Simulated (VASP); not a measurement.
# BeCd2S3 (P3m1) in VASP: notebook

Runs on BeCd2S3. Level: PBE. Tasks: single point.

Program: VASP 6.6.1. These are calculated values, not measurements. Logs are shortened: lines on timing, memory, paths and dates and some standing lists are left out, and cuts for length are marked.

## Step 1: The cell of the first run

The structure is trigonal, space group P3m1 (No. 156). The conventional cell has a = 3.932 Å, b = 3.932 Å, c = 9.858 Å, α = 90.00°, β = 90.00°, γ = 120.00°. Be (site symmetry 3m) has 4 S at 2.06 to 2.35 Å within 2.7 Å. Within 3.3 Å of Cd (site symmetry 3m) lie 4 S at 2.52 to 2.53 Å. Cd (site symmetry 3m) has 4 S at 2.51 Å within 3.3 Å. Within 3.3 Å of S (site symmetry 3m) lie 4 Cd at 2.51 to 2.52 Å. S (site symmetry 3m) has 1 Be at 2.06 Å and 3 Cd at 2.51 Å within 2.7 Å. Within 3.1 Å of S (site symmetry 3m) lie 3 Be at 2.35 Å and 1 Cd at 2.53 Å.

## Step 2: Single point, PBE

File INCAR:

```
SYSTEM = BeCd2S3
  PREC = Accurate
  ENCUT = 600
  EDIFF = 1E-6
  ISMEAR = 0
  SIGMA = 0.15
  LREAL = .False.
  LASPH = .True.
  NELM = 120
  ALGO = Normal
  ISIF = 2
  LWAVE = .False.
  LCHARG = .False.
  GGA = PE
  NBANDS = 31
  GGA_COMPAT = .False.
```

File KPOINTS:

```
Automatic mesh
0
Gamma
  4 4 2
  0 0 0
```

File POSCAR:

```
BeCd2S3
1.0
    3.9323895892      0.0000000000      0.0000000000
   -1.9661947946      3.4055492819      0.0000000000
    0.0000000000      0.0000000000      9.8582874536
Be Cd S
1 2 3
Direct
    0.0000000000      0.0000000000      0.0060357545
    0.6666666667      0.3333333333      0.6884540420
    0.3333333333      0.6666666667      0.3228836278
    0.3333333333      0.6666666667      0.5774523233
    0.0000000000      0.0000000000      0.2148182889
    0.6666666667      0.3333333333      0.9453559634
```

Potentials or basis: VASP PAW PBE potentials, release 64 (Be, Cd, S).

Command:

```bash
$ cat potpaw_PBE.64/Be/POTCAR potpaw_PBE.64/Cd/POTCAR potpaw_PBE.64/S/POTCAR > POTCAR
$ mpirun -np 1 vasp_std > vasp.out
```

OUTCAR:

```text
SYSTEM = BeCd2S3
   PREC = Accurate
   ENCUT = 600
   EDIFF = 1E-6
   ISMEAR = 0
   LREAL = .False.
   LASPH = .True.
   NELM = 120
   ISIF = 2
   GGA = PE

 ion  position               nearest neighbor table
   1  0.000  0.000  0.006-   5 2.06   6 2.35   6 2.35   6 2.35
   2  0.667  0.333  0.688-   4 2.52   4 2.52   4 2.52   6 2.53
   3  0.333  0.667  0.323-   5 2.51   5 2.51   5 2.51   4 2.51
   4  0.333  0.667  0.577-   3 2.51   2 2.52   2 2.52   2 2.52
   5  0.000  0.000  0.215-   1 2.06   3 2.51   3 2.51   3 2.51
   6  0.667  0.333  0.945-   1 2.35   1 2.35   1 2.35   2 2.53

  LATTYP: Found a hexagonal cell.
 ALAT       =     3.9323895892
 C/A-ratio  =     2.5069457718

  Lattice vectors:

 A1 = (   3.9323895892,   0.0000000000,   0.0000000000)
 A2 = (  -1.9661947946,   3.4055492819,   0.0000000000)
 A3 = (   0.0000000000,   0.0000000000,   9.8582874536)

Analysis of symmetry for initial positions (statically):
=====================================================================
 Subroutine PRICEL returns:
 Original cell was already a primitive cell.

 Routine SETGRP: Setting up the symmetry group for a
 hexagonal supercell.

 Subroutine GETGRP returns: Found  6 space group operations
 (whereof  6 operations were pure point group operations)
 out of a pool of 24 trial point group operations.

The static configuration has the point symmetry C_3v.

Analysis of symmetry for dynamics (positions and initial velocities):
=====================================================================
 Subroutine PRICEL returns:
 Original cell was already a primitive cell.

 Routine SETGRP: Setting up the symmetry group for a
 hexagonal supercell.

 Subroutine GETGRP returns: Found  6 space group operations
 (whereof  6 operations were pure point group operations)
 out of a pool of 24 trial point group operations.

The dynamic configuration has the point symmetry C_3v.

 Subroutine INISYM returns: Found  6 space group operations
 (whereof  6 operations are pure point group operations),
 and found     1 'primitive' translations

----------------------------------------------------------------------------------------

                                     Primitive cell

  volume of cell :     132.0217

  direct lattice vectors                    reciprocal lattice vectors
     3.932389589  0.000000000  0.000000000     0.254298303  0.146819194  0.000000000
[... 80 lines left out ...]
   NSW    =      0    number of steps for IOM
   IBRION =     -1    ionic relax: 0-MD 1-quasi-New 2-CG
   NFREE  =      0    steps in history (QN), initial steepest desc. (CG)
   ISIF   =      2    stress and relaxation
   ISYM   =      2    0-nonsym 1-usesym 2-fastsym
   POTIM  = 0.5000    time-step for ionic-motion
   TEBEG  =    0.0;   TEEND  =   0.0 temperature during run
   PSTRESS=    0.0 pullay stress
   NELECT =      44.0000    total number of electrons
   NUPDOWN=      -1.0000    fix difference up-down
   EMIN   =  10.00;   EMAX   =-10.00  energy-range for DOS
   EFERMI =   0.00;   METHOD = LEGACY
   ISMEAR =     0;   SIGMA  =   0.15  broadening in eV -4-tet -1-fermi 0-gaus
   EFERMI_NEDOS =   21; number of points for ismear=-14 and -15
   IALGO  =     38    algorithm
   IMIX   =      4    mixing-type and parameters
     AMIX     =   0.40;   BMIX     =  1.00
     AMIX_MAG =   1.60;   BMIX_MAG =  1.00
  volume/ion in A,a.u.               =      22.00       148.49
  Fermi-wavevector in a.u.,A,eV,Ry     =   1.135039  2.144912 17.528560  1.288313
  Thomas-Fermi vector in A             =   2.271743
   LORBIT       =      0    0 simple, 1 ext, 2 COOP (PROOUT), +10 PAW based schemes
   GGA     = PE    functional components
   LHFCALC =     F    Hartree Fock is set to
   AEXX    =    0.0000 exact exchange contribution
   IVDW    =     0    specifies the selected vdW correction
   LEPSILON=     F    determine dielectric tensor
   LRPA    =     F    only Hartree local field effects (RPA)
 non-spin polarized calculation
 Gauss-broadening in eV      SIGMA  =   0.15
  energy-cutoff  :      600.00
  volume of cell :      132.02
 maximum number of plane-waves:      4420
 NGX is ok and might be reduce to    32

 number of electron      43.9999997 magnetization

 Free energy of the ion-electron system (eV)
  ---------------------------------------------------
  ext. energy  EPLUGINS =         0.00000000
  ---------------------------------------------------
  free energy    TOTEN  =       -21.42318476 eV

  energy without entropy =      -21.42318476  energy(sigma->0) =      -21.42318476

 E-fermi :   2.6581     XC(G=0):  -9.1819

 val. band max:        1.9532999718   @ k =   0.0000   0.0000   0.0000
 cond. band min:       3.5043472454   @ k =   0.0000   0.0000   0.0000
 fundamental gap:      1.5510472737
 Fermi energy:         2.6581031725

 k-point     1 :       0.0000    0.0000    0.0000
  band No.  band energies     occupation
      1     -10.8520      2.00000
      2     -10.3185      2.00000
      3     -10.0354      2.00000
      4      -5.9192      2.00000
      5      -5.9192      2.00000
      6      -5.8556      2.00000
[... 261 lines left out ...]
     30       8.7721      0.00000
     31       9.4923      0.00000

------------------------ aborting loop because EDIFF is reached ----------------------------------------

  FORCE on cell =-STRESS in cart. coord.  units (eV):
  Direction    XX          YY          ZZ          XY          YZ          ZX
  --------------------------------------------------------------------------------------
  -------------------------------------------------------------------------------------
  Total        0.2360016      0.2360016      0.2286106      0.0000000      0.0000000      0.0000000
  in kB        2.8640484      2.8640484      2.7743535      0.0000000      0.0000000      0.0000000
  external PRESSURE =       2.8341501 kB  Pullay stress =       0.0000000 kB

 VOLUME and BASIS-vectors are now :
 -----------------------------------------------------------------------------
  energy-cutoff  :      600.00
  volume of cell :      132.02
      direct lattice vectors                 reciprocal lattice vectors
     3.932389589  0.000000000  0.000000000     0.254298303  0.146819194  0.000000000
    -1.966194795  3.405549282  0.000000000     0.000000000  0.293638388  0.000000000
     0.000000000  0.000000000  9.858287454     0.000000000  0.000000000  0.101437497

 POSITION                                       TOTAL-FORCE (eV/Angst)
 -----------------------------------------------------------------------------------
      0.00000      0.00000      0.05950         0.000000     -0.000000     -0.017643
      1.96619      1.13518      6.78698         0.000000     -0.000000      0.028922
     -0.00000      2.27037      3.18308        -0.000000      0.000000      0.021943
     -0.00000      2.27037      5.69269        -0.000000     -0.000000     -0.009867
      0.00000      0.00000      2.11774        -0.000000     -0.000000     -0.052514
      1.96619      1.13518      9.31959         0.000000     -0.000000      0.029158
 -----------------------------------------------------------------------------------
    total drift:                                0.000000     -0.000000     -0.000262

  FREE ENERGIE OF THE ION-ELECTRON SYSTEM (eV)
  ---------------------------------------------------
  free  energy   TOTEN  =       -21.4231847592 eV

  energy  without entropy=      -21.4231847592  energy(sigma->0) =      -21.42318476
```

Wall time 78 s (1 thread of Intel Xeon 8259CL, shared host); peak memory 0.28 GiB.

What came out:

- Free energy: -21.4232 eV
- Pressure: 0.3 GPa
- Largest force: 0.053 eV/Å
- Band gap on the k mesh: 1.55 eV

Forces on the atoms (eV/Å):
```
Be   0.000  0.000 -0.018
Cd   0.000  0.000  0.029
Cd   0.000  0.000  0.022
S    0.000  0.000 -0.010
S    0.000  0.000 -0.053
S    0.000  0.000  0.029
```

Caveat: the k points lie up to 0.46 Å⁻¹ apart.

## Step 3: Single point, PBE

File INCAR:

```
PREC     = Accurate       # precision mode
ENCUT    = 600            # plane-wave cutoff, eV
EDIFF    = 1E-6           # SCF threshold, eV
ISMEAR   = 0              # smearing method
SIGMA    = 0.1            # smearing width, eV
LREAL    = F              # projectors in reciprocal space
LASPH    = T              # aspherical terms in the spheres
NELM     = 120            # most SCF steps
ALGO     = Normal         # electronic algorithm
ISIF     = 2              # what is computed and relaxed
LWAVE    = F              # write WAVECAR
LCHARG   = T              # write CHGCAR
GGA      = PE             # functional
LELF     = T              # ELF
LVHAR    = T            
NBANDS   = 31             # bands
GGA_COMPAT= F
```

File KPOINTS:

```
regular mesh
0
Gamma
  6 6 2
```

POSCAR is that of step 2.

Potentials or basis: VASP PAW PBE potentials, release 64 (Be, Cd, S).

Command:

```bash
$ cat potpaw_PBE.64/Be/POTCAR potpaw_PBE.64/Cd/POTCAR potpaw_PBE.64/S/POTCAR > POTCAR
$ mpirun -np 1 vasp_std > vasp.out
```

OUTCAR:

```text
PREC = Accurate
   ENCUT = 600
   EDIFF = 1E-6
   ISMEAR = 0
   LREAL = F
   LASPH = T
   NELM = 120
   ISIF = 2
   GGA = PE

 ion  position               nearest neighbor table
   1  0.000  0.000  0.006-   5 2.06   6 2.35   6 2.35   6 2.35
   2  0.667  0.333  0.688-   4 2.52   4 2.52   4 2.52   6 2.53
   3  0.333  0.667  0.323-   5 2.51   5 2.51   5 2.51   4 2.51
   4  0.333  0.667  0.577-   3 2.51   2 2.52   2 2.52   2 2.52
   5  0.000  0.000  0.215-   1 2.06   3 2.51   3 2.51   3 2.51
   6  0.667  0.333  0.945-   1 2.35   1 2.35   1 2.35   2 2.53

  LATTYP: Found a hexagonal cell.
 ALAT       =     3.9323895892
 C/A-ratio  =     2.5069457718

  Lattice vectors:

 A1 = (   3.9323895892,   0.0000000000,   0.0000000000)
 A2 = (  -1.9661947946,   3.4055492819,   0.0000000000)
 A3 = (   0.0000000000,   0.0000000000,   9.8582874536)

Analysis of symmetry for initial positions (statically):
=====================================================================
 Subroutine PRICEL returns:
 Original cell was already a primitive cell.

[... 170 lines left out ...]
 cond. band min:       3.4990935626   @ k =   0.0000   0.0000   0.0000
 fundamental gap:      1.5572891756
 Fermi energy:         2.3865458464

 k-point     1 :       0.0000    0.0000    0.0000
  band No.  band energies     occupation
      1     -10.8622      2.00000
      2     -10.3309      2.00000
      3     -10.0441      2.00000
      4      -5.9207      2.00000
      5      -5.9207      2.00000
      6      -5.8561      2.00000
[... 465 lines left out ...]
     30       9.0462      0.00000
     31       9.3170      0.00000

------------------------ aborting loop because EDIFF is reached ----------------------------------------

  FORCE on cell =-STRESS in cart. coord.  units (eV):
  Direction    XX          YY          ZZ          XY          YZ          ZX
  --------------------------------------------------------------------------------------
  -------------------------------------------------------------------------------------
  Total        0.1123483      0.1123483      0.2923175     -0.0000000      0.0000000      0.0000000
  in kB        1.3634274      1.3634274      3.5474823     -0.0000000      0.0000000      0.0000000
  external PRESSURE =       2.0914457 kB  Pullay stress =       0.0000000 kB

 VOLUME and BASIS-vectors are now :
 -----------------------------------------------------------------------------
  energy-cutoff  :      600.00
  volume of cell :      132.02
      direct lattice vectors                 reciprocal lattice vectors
     3.932389589  0.000000000  0.000000000     0.254298303  0.146819194  0.000000000
    -1.966194795  3.405549282  0.000000000     0.000000000  0.293638388  0.000000000
     0.000000000  0.000000000  9.858287454     0.000000000  0.000000000  0.101437497

 POSITION                                       TOTAL-FORCE (eV/Angst)
 -----------------------------------------------------------------------------------
      0.00000      0.00000      0.05950         0.000000     -0.000000     -0.017149
      1.96619      1.13518      6.78698        -0.000000      0.000000      0.021554
     -0.00000      2.27037      3.18308         0.000000     -0.000000      0.017248
     -0.00000      2.27037      5.69269         0.000000     -0.000000     -0.001235
      0.00000      0.00000      2.11774        -0.000000      0.000000     -0.044042
      1.96619      1.13518      9.31959         0.000000     -0.000000      0.023622
 -----------------------------------------------------------------------------------
    total drift:                                0.000000     -0.000000     -0.000284

  FREE ENERGIE OF THE ION-ELECTRON SYSTEM (eV)
  ---------------------------------------------------
  free  energy   TOTEN  =       -21.4666705157 eV

  energy  without entropy=      -21.4666705157  energy(sigma->0) =      -21.46667052
```

Wall time 2.2 min (1 thread of Intel Xeon 8259CL, shared host); peak memory 0.3 GiB.

What came out:

| Quantity | Value |
| --- | --- |
| Free energy | -21.4667 eV |
| Pressure | 0.2 GPa |
| Largest force | 0.044 eV/Å |
| Band gap on the k mesh | 1.56 eV |

Forces on the atoms (eV/Å):
```
Be   0.000  0.000 -0.017
Cd   0.000  0.000  0.022
Cd   0.000  0.000  0.017
S    0.000  0.000 -0.001
S    0.000  0.000 -0.044
S    0.000  0.000  0.024
```
